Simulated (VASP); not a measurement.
# TaAl2O5 (P6mm) in VASP: single point with PBE

Aim: the single point of TaAl2O5 with PBE.

Program: VASP 6.6.1. These are calculated values, not measurements. Logs are shortened: lines on timing, memory, paths and dates and some standing lists are left out, and cuts for length are marked.

**1. The cell of the first run**

Symmetry: P6mm, No. 183, hexagonal system. The conventional cell has a = 4.800 Å, b = 4.800 Å, c = 4.961 Å, α = 90.00°, β = 90.00°, γ = 120.00°. Within 3.5 Å of Ta (site symmetry 6mm) lie 12 O at 2.58 to 3.05 Å and 6 Al at 3.41 Å. Within 2.3 Å of Al (site symmetry 3m) lie 4 O at 1.71 to 1.73 Å. O (site symmetry 3m) has 1 Al at 1.71 Å within 2.3 Å. Within 2.3 Å of O (site symmetry 2mm) lie 2 Al at 1.73 Å.

The cell was generated, and may not be a known phase.

**2. Single point, PBE**

The input, INCAR:

```
PREC = Accurate
ENCUT = 600
EDIFF = 1E-6
ISMEAR = 0
SIGMA = 0.15
LREAL = False
LASPH = True
NELM = 120
ALGO = Normal
ISIF = 2
LWAVE = False
LCHARG = False
GGA = PE
NBANDS = 34
GGA_COMPAT = False
```

The input, KPOINTS:

```
Automatic mesh
0
Gamma
  3 3 2
```

The input, POSCAR:

```
TaAl2O5
1.0
    4.8002385952     -0.0000000034      0.0000000000
   -2.4001192947      4.1571285693      0.0000000000
    0.0000000000      0.0000000000      4.9612243404
Ta Al O
1 2 5
Direct
    0.0000000000      0.0000000000      0.7506738469
    0.3333333333      0.6666666667      0.1513488856
    0.6666666667      0.3333333333      0.1513488856
    0.3333333333      0.6666666667      0.4960147588
    0.6666666667      0.3333333333      0.4960147588
    0.5000000000      0.0000000000      0.9440729048
    0.0000000000      0.5000000000      0.9440729048
    0.5000000000      0.5000000000      0.9440729048
```

Potentials or basis: VASP PAW PBE potentials, release 64 (Ta_pv, Al, O).

Started as:

```
$ cat potpaw_PBE.64/Ta_pv/POTCAR potpaw_PBE.64/Al/POTCAR potpaw_PBE.64/O/POTCAR > POTCAR
$ mpirun -np 1 vasp_std > vasp.out
```

OUTCAR:

```text
PREC = Accurate
   ENCUT = 600
   EDIFF = 1E-6
   ISMEAR = 0
   LREAL = False
   LASPH = True
   NELM = 120
   ISIF = 2
   GGA = PE

 ion  position               nearest neighbor table
   1  0.000  0.000  0.751-   8 2.58   8 2.58   7 2.58   7 2.58   6 2.58   6 2.58   2 3.41   3 3.41
                             3 3.41   2 3.41   3 3.41   2 3.41
   2  0.333  0.667  0.151-   4 1.71   6 1.73   7 1.73   8 1.73   3 2.77   3 2.77   3 2.77   1 3.41
                             1 3.41   1 3.41
   3  0.667  0.333  0.151-   5 1.71   6 1.73   7 1.73   8 1.73   2 2.77   2 2.77   2 2.77   1 3.41
                             1 3.41   1 3.41
   4  0.333  0.667  0.496-   2 1.71
   5  0.667  0.333  0.496-   3 1.71
   6  0.500  0.000  0.944-   2 1.73   3 1.73   1 2.58   1 2.58
   7  0.000  0.500  0.944-   2 1.73   3 1.73   1 2.58   1 2.58
   8  0.500  0.500  0.944-   2 1.73   3 1.73   1 2.58   1 2.58

  LATTYP: Found a hexagonal cell.
 ALAT       =     4.8002385952
 C/A-ratio  =     1.0335370299

  Lattice vectors:

 A1 = (   4.8002385952,  -0.0000000034,   0.0000000000)
 A2 = (  -2.4001192947,   4.1571285693,   0.0000000000)
 A3 = (   0.0000000000,   0.0000000000,   4.9612243404)

Analysis of symmetry for initial positions (statically):
=====================================================================
 Subroutine PRICEL returns:
 Original cell was already a primitive cell.

 Routine SETGRP: Setting up the symmetry group for a
 hexagonal supercell.

 Subroutine GETGRP returns: Found 12 space group operations
 (whereof 12 operations were pure point group operations)
 out of a pool of 24 trial point group operations.

The static configuration has the point symmetry C_6v.

Analysis of symmetry for dynamics (positions and initial velocities):
=====================================================================
 Subroutine PRICEL returns:
 Original cell was already a primitive cell.

 Routine SETGRP: Setting up the symmetry group for a
 hexagonal supercell.

 Subroutine GETGRP returns: Found 12 space group operations
 (whereof 12 operations were pure point group operations)
 out of a pool of 24 trial point group operations.

The dynamic configuration has the point symmetry C_6v.

 Subroutine INISYM returns: Found 12 space group operations
 (whereof 12 operations are pure point group operations),
 and found     1 'primitive' translations

----------------------------------------------------------------------------------------

                                     Primitive cell

  volume of cell :      99.0023

  direct lattice vectors                    reciprocal lattice vectors
     4.800238595 -0.000000003  0.000000000     0.208322978  0.120275327  0.000000000
    -2.400119295  4.157128569  0.000000000     0.000000000  0.240550655  0.000000000
     0.000000000  0.000000000  4.961224340     0.000000000  0.000000000  0.201563149

  length of vectors
     4.800238595  4.800238595  4.961224340     0.240550655  0.240550655  0.201563149

  position of ions in fractional coordinates (direct lattice)
     0.000000000  0.000000000  0.750673847
     0.333333333  0.666666667  0.151348886
     0.666666667  0.333333333  0.151348886
     0.333333333  0.666666667  0.496014759
     0.666666667  0.333333333  0.496014759
     0.500000000  1.000000000  0.944072905
     0.000000000  0.500000000  0.944072905
     0.500000000  0.500000000  0.944072905

  ion indices of the primitive-cell ions
   primitive index   ion index
                 1           1
                 2           2
                 3           3
                 4           4
                 5           5
                 6           6
                 7           7
                 8           8

----------------------------------------------------------------------------------------

 KPOINTS: Automatic mesh

Automatic generation of k-mesh.
 Grid dimensions read from file:
 generate k-points for:    3    3    2

 Generating k-lattice:

  Cartesian coordinates                     Fractional coordinates (reciprocal lattice)
     0.069440993  0.040091776  0.000000000     0.333333333  0.000000000  0.000000000
     0.000000000  0.080183552  0.000000000    -0.000000000  0.333333333  0.000000000
     0.000000000  0.000000000  0.100781574     0.000000000  0.000000000  0.500000000

  Length of vectors
     0.080183552  0.080183552  0.100781574

  Shift w.r.t. Gamma in fractional coordinates (k-lattice)
     0.000000000  0.000000000  0.000000000

 Subroutine IBZKPT returns following result:
 ===========================================

 Found      6 irreducible k-points:

 Following reciprocal coordinates:
            Coordinates               Weight
  0.000000  0.000000  0.000000      1.000000
  0.333333 -0.000000  0.000000      6.000000
  0.333333  0.333333  0.000000      2.000000
  0.000000  0.000000  0.500000      1.000000
  0.333333 -0.000000  0.500000      6.000000
  0.333333  0.333333  0.500000      2.000000
   k-points           NKPTS =      6   k-points in BZ     NKDIM =      6   number of bands    NBANDS=     34
   number of dos      NEDOS =    301   number of ions     NIONS =      8
   total plane-waves  NPLWV =  64000
   dimension x,y,z NGX =    40 NGY =   40 NGZ =   40
   dimension x,y,z NGXF=    80 NGYF=   80 NGZF=   80
   ions per type =               1   2   5
   NGX,Y,Z   is equivalent  to a cutoff of  13.85, 13.85, 13.40 a.u.
   NGXF,Y,Z  is equivalent  to a cutoff of  27.71, 27.71, 26.81 a.u.
 SYSTEM =  unknown system
   PREC   = accura    normal or accurate (medium, high low for compatibility)
   ISTART =      0    job   : 0-new  1-cont  2-samecut
   ICHARG =      2    charge: 1-file 2-atom 10-const
   ISPIN  =      1    spin polarized calculation?
   LNONCOLLINEAR =      F non collinear calculations
   LSORBIT =      F    spin-orbit coupling
   LASPH  =      T    aspherical Exc in radial PAW
   ENCUT  =  600.0 eV  44.10 Ry    6.64 a.u.   9.59  9.59  9.91*2*pi/ulx,y,z
   NELM   =    120;   NELMIN=  2; NELMDL= -5     # of ELM steps
   EDIFF  = 0.1E-05   stopping-criterion for ELM
   LREAL  =      F    real-space projection
   EDIFFG = 0.1E-04   stopping-criterion for IOM
   NSW    =      0    number of steps for IOM
   IBRION =     -1    ionic relax: 0-MD 1-quasi-New 2-CG
   NFREE  =      0    steps in history (QN), initial steepest desc. (CG)
   ISIF   =      2    stress and relaxation
   ISYM   =      2    0-nonsym 1-usesym 2-fastsym
   POTIM  = 0.5000    time-step for ionic-motion
   TEBEG  =    0.0;   TEEND  =   0.0 temperature during run
   PSTRESS=    0.0 pullay stress
   NELECT =      47.0000    total number of electrons
   NUPDOWN=      -1.0000    fix difference up-down
   EMIN   =  10.00;   EMAX   =-10.00  energy-range for DOS
   EFERMI =   0.00;   METHOD = LEGACY
   ISMEAR =     0;   SIGMA  =   0.15  broadening in eV -4-tet -1-fermi 0-gaus
   EFERMI_NEDOS =   21; number of points for ismear=-14 and -15
   IALGO  =     38    algorithm
   IMIX   =      4    mixing-type and parameters
     AMIX     =   0.40;   BMIX     =  1.00
     AMIX_MAG =   1.60;   BMIX_MAG =  1.00
  volume/ion in A,a.u.               =      12.38        83.51
  Fermi-wavevector in a.u.,A,eV,Ry     =   1.277102  2.413374 22.190975  1.630991
  Thomas-Fermi vector in A             =   2.409721
   LORBIT       =      0    0 simple, 1 ext, 2 COOP (PROOUT), +10 PAW based schemes
   GGA     = PE    functional components
   LHFCALC =     F    Hartree Fock is set to
   AEXX    =    0.0000 exact exchange contribution
   IVDW    =     0    specifies the selected vdW correction
   LEPSILON=     F    determine dielectric tensor
   LRPA    =     F    only Hartree local field effects (RPA)
 non-spin polarized calculation
 Gauss-broadening in eV      SIGMA  =   0.15
  energy-cutoff  :      600.00
  volume of cell :       99.00
 maximum number of plane-waves:      3320
 NGX is ok and might be reduce to    40

 number of electron      47.0000000 magnetization

 Free energy of the ion-electron system (eV)
  ---------------------------------------------------
  ext. energy  EPLUGINS =         0.00000000
  ---------------------------------------------------
  free energy    TOTEN  =       -53.59805379 eV

  energy without entropy =      -53.56312399  energy(sigma->0) =      -53.58058889

 E-fermi :   3.6185     XC(G=0): -10.4495

 val. band max:        3.5700843912   @ k =   0.3333   0.3333   0.0000
 cond. band min:       3.6819746838   @ k =   0.0000   0.0000   0.5000
 fundamental gap:      0.1118902925
 Fermi energy:         3.6184940367

 k-point     1 :       0.0000    0.0000    0.0000
  band No.  band energies     occupation
      1     -33.5155      2.00000
      2     -33.5155      2.00000
      3     -33.3009      2.00000
      4     -16.0926      2.00000
      5     -13.9647      2.00000
      6     -13.9647      2.00000
[... 26 lines left out ...]
     33      11.0895      0.00000
     34      12.7502      0.00000

 k-point     2 :       0.3333   -0.0000    0.0000
  band No.  band energies     occupation
      1     -33.5183      2.00000
      2     -33.5163      2.00000
      3     -33.3005      2.00000
      4     -15.7013      2.00000
      5     -14.5371      2.00000
      6     -13.9696      2.00000
[... 26 lines left out ...]
     33      11.5740      0.00000
     34      12.6467      0.00000

 k-point     3 :       0.3333    0.3333    0.0000
  band No.  band energies     occupation
      1     -33.5182      2.00000
      2     -33.5182      2.00000
      3     -33.3003      2.00000
      4     -15.1417      2.00000
      5     -15.1417      2.00000
      6     -14.0105      2.00000
[... 26 lines left out ...]
     33      12.2344      0.00000
     34      14.1299      0.00000

 k-point     4 :       0.0000    0.0000    0.5000
  band No.  band energies     occupation
      1     -33.5154      2.00000
      2     -33.5154      2.00000
      3     -33.3016      2.00000
      4     -16.0084      2.00000
      5     -13.9606      2.00000
      6     -13.9606      2.00000
[... 26 lines left out ...]
     33      12.2914      0.00000
     34      12.2914      0.00000

 k-point     5 :       0.3333   -0.0000    0.5000
  band No.  band energies     occupation
      1     -33.5183      2.00000
      2     -33.5162      2.00000
      3     -33.3012      2.00000
      4     -15.6284      2.00000
      5     -14.4963      2.00000
      6     -13.9660      2.00000
[... 26 lines left out ...]
     33      11.8568      0.00000
     34      13.4164      0.00000

 k-point     6 :       0.3333    0.3333    0.5000
  band No.  band energies     occupation
      1     -33.5181      2.00000
      2     -33.5181      2.00000
      3     -33.3009      2.00000
      4     -15.0824      2.00000
      5     -15.0824      2.00000
      6     -14.0052      2.00000
[... 26 lines left out ...]
     33      13.2077      0.00000
     34      13.7572      0.00000

------------------------ aborting loop because EDIFF is reached ----------------------------------------

  FORCE on cell =-STRESS in cart. coord.  units (eV):
  Direction    XX          YY          ZZ          XY          YZ          ZX
  --------------------------------------------------------------------------------------
  -------------------------------------------------------------------------------------
  Total        0.2191490      0.2191490      0.1978477     -0.0000000      0.0000000     -0.0000000
  in kB        3.5465408      3.5465408      3.2018164     -0.0000000      0.0000000     -0.0000000
  external PRESSURE =       3.4316326 kB  Pullay stress =       0.0000000 kB

 VOLUME and BASIS-vectors are now :
 -----------------------------------------------------------------------------
  energy-cutoff  :      600.00
  volume of cell :       99.00
      direct lattice vectors                 reciprocal lattice vectors
     4.800238595 -0.000000003  0.000000000     0.208322978  0.120275327  0.000000000
    -2.400119295  4.157128569  0.000000000     0.000000000  0.240550655  0.000000000
     0.000000000  0.000000000  4.961224340     0.000000000  0.000000000  0.201563149

 POSITION                                       TOTAL-FORCE (eV/Angst)
 -----------------------------------------------------------------------------------
      0.00000      0.00000      3.72426         0.000000      0.000000     -0.012244
      0.00000      2.77142      0.75088        -0.000000      0.000000      0.045266
      2.40012      1.38571      0.75088         0.000000      0.000000      0.045266
      0.00000      2.77142      2.46084         0.000000     -0.000000      0.049212
      2.40012      1.38571      2.46084        -0.000000      0.000000      0.049212
      2.40012     -0.00000      4.68376         0.000000     -0.000000     -0.058904
     -1.20006      2.07856      4.68376        -0.000000      0.000000     -0.058904
      1.20006      2.07856      4.68376        -0.000000      0.000000     -0.058904
 -----------------------------------------------------------------------------------
    total drift:                                0.000000      0.000000     -0.000924

  FREE ENERGIE OF THE ION-ELECTRON SYSTEM (eV)
  ---------------------------------------------------
  free  energy   TOTEN  =       -53.5980537925 eV

  energy  without entropy=      -53.5631239877  energy(sigma->0) =      -53.58058889
```

Run time: 41 s. Hardware: 1 thread of Intel Xeon 8481C, shared host; peak memory 0.25 GiB.

What came out:

* Free energy: -53.5981 eV
* Pressure: 0.3 GPa
* Largest force: 0.059 eV/Å
* Band gap on the k mesh: zero (an odd number of electrons rules out a gap without spin polarisation)

Forces in eV/Å, atoms in the order of the input:
```
Ta   0.000  0.000 -0.012
Al   0.000  0.000  0.045
Al   0.000  0.000  0.045
O    0.000  0.000  0.049
O    0.000  0.000  0.049
O    0.000  0.000 -0.059
O    0.000  0.000 -0.059
O    0.000  0.000 -0.059
```

Caveat: the k points lie up to 0.63 Å⁻¹ apart, too coarse for converged energies and pressures of a metal; spin-orbit coupling is left out, which moves the levels of the heavy elements; an odd number of electrons without spin polarisation forces a metal; a magnetic or distorted state may lie lower.

The gap in the log of VASP goes by the Fermi energy; the results here count the filled bands.